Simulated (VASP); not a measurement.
# SiW (Fm-3m) in VASP: notebook, part 2 of 2

VASP 6.6.1. The steps go on from the part before.

### Step 3. Single point, PBE

This run uses another cell than the first one, of 15.87 Å³/atom.

INCAR

```
  PREC = Accurate
  ENCUT = 500
  EDIFF = 1E-6
  ISMEAR = -1
  SIGMA = 0.05
  LREAL = F
  LASPH = T
  NELM = 120
  ALGO = Normal
  ISIF = 2
  LWAVE = F
  LCHARG = F
  GGA = PE
  NBANDS = 16
  GGA_COMPAT = F
```

KPOINTS

```
Automatic mesh
0
Gamma
  14 14 14
```

POSCAR

```
SiW
1.0
    0.0000000000      2.5128071571      2.5128071571
    2.5128071571      0.0000000000      2.5128071571
    2.5128071571      2.5128071571      0.0000000000
W Si
1 1
Direct
    0.0000000000      0.0000000000      0.0000000000
    0.5000000000      0.5000000000      0.5000000000
```

Potentials or basis: VASP PAW PBE potentials, release 64 (W_sv, Si).

Run with:

```bash
$ cat potpaw_PBE.64/W_sv/POTCAR potpaw_PBE.64/Si/POTCAR > POTCAR
$ mpirun -np 1 vasp_std > vasp.out
```

OUTCAR:

```text
PREC = Accurate
   ENCUT = 500
   EDIFF = 1E-6
   ISMEAR = -1
   LREAL = F
   LASPH = T
   NELM = 120
   ISIF = 2
   GGA = PE

 ion  position               nearest neighbor table
   1  0.000  0.000  0.000-   2 2.51   2 2.51   2 2.51   2 2.51   2 2.51   2 2.51
   2  0.500  0.500  0.500-   1 2.51   1 2.51   1 2.51   1 2.51   1 2.51   1 2.51

  LATTYP: Found a face centered cubic cell.
 ALAT       =     5.0256143142

  Lattice vectors:

 A1 = (   0.0000000000,   2.5128071571,   2.5128071571)
 A2 = (   2.5128071571,   0.0000000000,   2.5128071571)
 A3 = (   2.5128071571,   2.5128071571,   0.0000000000)

Analysis of symmetry for initial positions (statically):
=====================================================================
 Subroutine PRICEL returns:
 Original cell was already a primitive cell.

 Routine SETGRP: Setting up the symmetry group for a
 face centered cubic supercell.

 Subroutine GETGRP returns: Found 48 space group operations
 (whereof 48 operations were pure point group operations)
 out of a pool of 48 trial point group operations.

The static configuration has the point symmetry O_h .

Analysis of symmetry for dynamics (positions and initial velocities):
=====================================================================
 Subroutine PRICEL returns:
 Original cell was already a primitive cell.

 Routine SETGRP: Setting up the symmetry group for a
 face centered cubic supercell.

 Subroutine GETGRP returns: Found 48 space group operations
 (whereof 48 operations were pure point group operations)
 out of a pool of 48 trial point group operations.

The dynamic configuration has the point symmetry O_h .

 Subroutine INISYM returns: Found 48 space group operations
 (whereof 48 operations are pure point group operations),
 and found     1 'primitive' translations

----------------------------------------------------------------------------------------

                                     Primitive cell

  volume of cell :      31.7327

  direct lattice vectors                    reciprocal lattice vectors
     0.000000000  2.512807157  2.512807157    -0.198980649  0.198980649  0.198980649
     2.512807157  0.000000000  2.512807157     0.198980649 -0.198980649  0.198980649
     2.512807157  2.512807157  0.000000000     0.198980649  0.198980649 -0.198980649

  length of vectors
     3.553645961  3.553645961  3.553645961     0.344644595  0.344644595  0.344644595

  position of ions in fractional coordinates (direct lattice)
     0.000000000  0.000000000  0.000000000
     0.500000000  0.500000000  0.500000000

  ion indices of the primitive-cell ions
   primitive index   ion index
                 1           1
                 2           2

----------------------------------------------------------------------------------------

 KPOINTS: Automatic mesh

Automatic generation of k-mesh.
 Grid dimensions read from file:
 generate k-points for:   14   14   14

 Generating k-lattice:

  Cartesian coordinates                     Fractional coordinates (reciprocal lattice)
    -0.014212904  0.014212904  0.014212904     0.071428571  0.000000000  0.000000000
     0.014212904 -0.014212904  0.014212904     0.000000000  0.071428571  0.000000000
     0.014212904  0.014212904 -0.014212904     0.000000000  0.000000000  0.071428571

  Length of vectors
     0.024617471  0.024617471  0.024617471

  Shift w.r.t. Gamma in fractional coordinates (k-lattice)
     0.000000000  0.000000000  0.000000000

 Subroutine IBZKPT returns following result:
 ===========================================

 Found    104 irreducible k-points:

 Following reciprocal coordinates:
            Coordinates               Weight
  0.000000  0.000000  0.000000      1.000000
  0.071429  0.000000  0.000000      8.000000
  0.142857  0.000000  0.000000      8.000000
  0.214286  0.000000  0.000000      8.000000
  0.285714  0.000000  0.000000      8.000000
  0.357143  0.000000  0.000000      8.000000
[... 16 lines left out ...]
  0.214286  0.142857  0.000000     24.000000
  0.285714  0.142857  0.000000     24.000000
 [... further k-points ...]
   k-points           NKPTS =    104   k-points in BZ     NKDIM =    104   number of bands    NBANDS=     16
   number of dos      NEDOS =    301   number of ions     NIONS =      2
   total plane-waves  NPLWV =  21952
   dimension x,y,z NGX =    28 NGY =   28 NGZ =   28
   dimension x,y,z NGXF=    56 NGYF=   56 NGZF=   56
   ions per type =               1   1
   NGX,Y,Z   is equivalent  to a cutoff of  13.10, 13.10, 13.10 a.u.
   NGXF,Y,Z  is equivalent  to a cutoff of  26.20, 26.20, 26.20 a.u.
 SYSTEM =  unknown system
   PREC   = accura    normal or accurate (medium, high low for compatibility)
   ISTART =      0    job   : 0-new  1-cont  2-samecut
   ICHARG =      2    charge: 1-file 2-atom 10-const
   ISPIN  =      1    spin polarized calculation?
   LNONCOLLINEAR =      F non collinear calculations
   LSORBIT =      F    spin-orbit coupling
   LASPH  =      T    aspherical Exc in radial PAW
   ENCUT  =  500.0 eV  36.75 Ry    6.06 a.u.   6.48  6.48  6.48*2*pi/ulx,y,z
   NELM   =    120;   NELMIN=  2; NELMDL= -5     # of ELM steps
   EDIFF  = 0.1E-05   stopping-criterion for ELM
   LREAL  =      F    real-space projection
[... 7 lines left out ...]
   TEBEG  =    0.0;   TEEND  =   0.0 temperature during run
   PSTRESS=    0.0 pullay stress
   NELECT =      18.0000    total number of electrons
   NUPDOWN=      -1.0000    fix difference up-down
   EMIN   =  10.00;   EMAX   =-10.00  energy-range for DOS
   EFERMI =   0.00;   METHOD = LEGACY
   ISMEAR =    -1;   SIGMA  =   0.05  broadening in eV -4-tet -1-fermi 0-gaus
   EFERMI_NEDOS =   21; number of points for ismear=-14 and -15
   IALGO  =     38    algorithm
   IMIX   =      4    mixing-type and parameters
     AMIX     =   0.40;   BMIX     =  1.00
     AMIX_MAG =   1.60;   BMIX_MAG =  1.00
  volume/ion in A,a.u.               =      15.87       107.07
  Fermi-wavevector in a.u.,A,eV,Ry     =   1.355179  2.560916 24.987219  1.836509
  Thomas-Fermi vector in A             =   2.482288
   LORBIT       =      0    0 simple, 1 ext, 2 COOP (PROOUT), +10 PAW based schemes
   GGA     = PE    functional components
   LHFCALC =     F    Hartree Fock is set to
   AEXX    =    0.0000 exact exchange contribution
   IVDW    =     0    specifies the selected vdW correction
   LEPSILON=     F    determine dielectric tensor
   LRPA    =     F    only Hartree local field effects (RPA)
 non-spin polarized calculation
  energy-cutoff  :      500.00
  volume of cell :       31.73
 maximum number of plane-waves:       825
 NGX is ok and might be reduce to    28

 number of electron      17.9999999 magnetization

 Free energy of the ion-electron system (eV)
  ---------------------------------------------------
  ext. energy  EPLUGINS =         0.00000000
  ---------------------------------------------------
  free energy    TOTEN  =       -17.22661250 eV

  energy without entropy =      -17.21063522  energy(sigma->0) =      -17.21862386

 E-fermi :  10.0794     XC(G=0): -12.1505

 val. band max:       10.0697942579   @ k =   0.3571   0.0000   0.0000
 cond. band min:      10.0829897971   @ k =  -0.2143   0.3571   0.1429
 fundamental gap:      0.0131955393
 Fermi energy:        10.0793771945

 k-point     1 :       0.0000    0.0000    0.0000
  band No.  band energies     occupation
      1     -64.3234      2.00000
      2     -28.5122      2.00000
      3     -28.5122      2.00000
      4     -28.5122      2.00000
      5      -1.9763      2.00000
      6       8.0477      2.00000
[... 8 lines left out ...]
     15      19.6623      0.00000
     16      24.1983      0.00000

 k-point     2 :       0.0714    0.0000    0.0000
  band No.  band energies     occupation
      1     -64.3231      2.00000
      2     -28.5191      2.00000
      3     -28.5132      2.00000
      4     -28.5132      2.00000
      5      -1.8676      2.00000
      6       7.8740      2.00000
[... 8 lines left out ...]
     15      20.0034      0.00000
     16      23.4449      0.00000
[... 387 lines left out ...]
      5      -1.0517      2.00000
      6       6.5578      2.00000
[... 8 lines left out ...]
     15      20.3992      0.00000
     16      21.3600      0.00000

 k-point    24 :       0.2857    0.1429    0.0000
  band No.  band energies     occupation
      1     -64.3205      2.00000
      2     -28.5797      2.00000
      3     -28.5313      2.00000
      4     -28.5295      2.00000
      5      -0.5079      2.00000
      6       5.9334      2.00000
[... 8 lines left out ...]
     15      19.9689      0.00000
     16      20.6451      0.00000

 [... further k-points ...]

------------------------ aborting loop because EDIFF is reached ----------------------------------------

  FORCE on cell =-STRESS in cart. coord.  units (eV):
  Direction    XX          YY          ZZ          XY          YZ          ZX
  --------------------------------------------------------------------------------------
  -------------------------------------------------------------------------------------
  Total        0.0186680      0.0186680      0.0186680      0.0000000      0.0000000      0.0000000
  in kB        0.9425409      0.9425409      0.9425409      0.0000000      0.0000000      0.0000000
  external PRESSURE =       0.9425409 kB  Pullay stress =       0.0000000 kB

 VOLUME and BASIS-vectors are now :
 -----------------------------------------------------------------------------
  energy-cutoff  :      500.00
  volume of cell :       31.73
      direct lattice vectors                 reciprocal lattice vectors
     0.000000000  2.512807157  2.512807157    -0.198980649  0.198980649  0.198980649
     2.512807157  0.000000000  2.512807157     0.198980649 -0.198980649  0.198980649
     2.512807157  2.512807157  0.000000000     0.198980649  0.198980649 -0.198980649

 POSITION                                       TOTAL-FORCE (eV/Angst)
 -----------------------------------------------------------------------------------
      0.00000      0.00000      0.00000        -0.000000      0.000000     -0.000000
      2.51281      2.51281      2.51281         0.000000     -0.000000      0.000000
 -----------------------------------------------------------------------------------
    total drift:                               -0.000000      0.000000      0.000000

  FREE ENERGIE OF THE ION-ELECTRON SYSTEM (eV)
  ---------------------------------------------------
  free  energy   TOTEN  =       -17.2266125036 eV

  energy  without entropy=      -17.2106352184  energy(sigma->0) =      -17.21862386
```

OSZICAR:

```text
N       E                     dE             d eps       ncg     rms          rms(c)
DAV:   1     0.106602816224E+03    0.10660E+03   -0.88997E+03  3328   0.113E+03
DAV:   2    -0.158164646639E+02   -0.12242E+03   -0.11852E+03  4112   0.304E+02
DAV:   3    -0.184361137958E+02   -0.26196E+01   -0.26028E+01  3936   0.418E+01
DAV:   4    -0.184544719746E+02   -0.18358E-01   -0.18357E-01  4256   0.399E+00
DAV:   5    -0.184547302961E+02   -0.25832E-03   -0.25832E-03  3920   0.451E-01    0.203E+01
DAV:   6    -0.172492310471E+02    0.12055E+01   -0.33467E+00  3880   0.147E+01    0.523E+00
DAV:   7    -0.172349304540E+02    0.14301E-01   -0.68626E-02  3624   0.196E+00    0.286E+00
DAV:   8    -0.172267773395E+02    0.81531E-02   -0.96852E-03  3832   0.734E-01    0.471E-01
DAV:   9    -0.172265932965E+02    0.18404E-03   -0.40497E-04  4112   0.141E-01    0.140E-01
DAV:  10    -0.172266155361E+02   -0.22240E-04   -0.40572E-05  3912   0.601E-02    0.970E-03
DAV:  11    -0.172266130237E+02    0.25123E-05   -0.28503E-06  3848   0.171E-02    0.247E-03
DAV:  12    -0.172266125036E+02    0.52013E-06   -0.13272E-07  1912   0.312E-03
   1 F= -.17226613E+02 E0= -.17218624E+02  d E =-.159773E-01
```

Wall time 46 s (1 thread of Intel Xeon (Emerald Rapids), shared host); peak memory 0.19 GiB.

Results:

```yaml
Free_energy: -17.2266 eV
Pressure: 0.1 GPa
Band_gap_on_the_k_mesh: zero (bands 9 and 10 overlap by 2.32 eV)
```

Levels at points of the mesh, in eV from the Fermi level:
```tsv
k point	band 5	band 6	band 7	band 8	band 9	band 10	band 11	band 12	band 13	band 14
(0.00, 0.00, 0.00)	-12.06	-2.03	-2.03	-2.03	-1.47	-1.47	2.47	2.47	2.47	8.48
(0.50, 0.00, 0.00)	-7.80	-7.28	-3.92	-3.92	0.71	0.71	1.59	4.37	6.57	6.57
(0.50, 0.50, 0.00)	-9.12	-4.30	-4.04	-0.36	-0.36	-0.32	1.15	1.45	1.45	7.01
```

Caveat: spin-orbit coupling is left out, which moves the levels of the heavy elements.
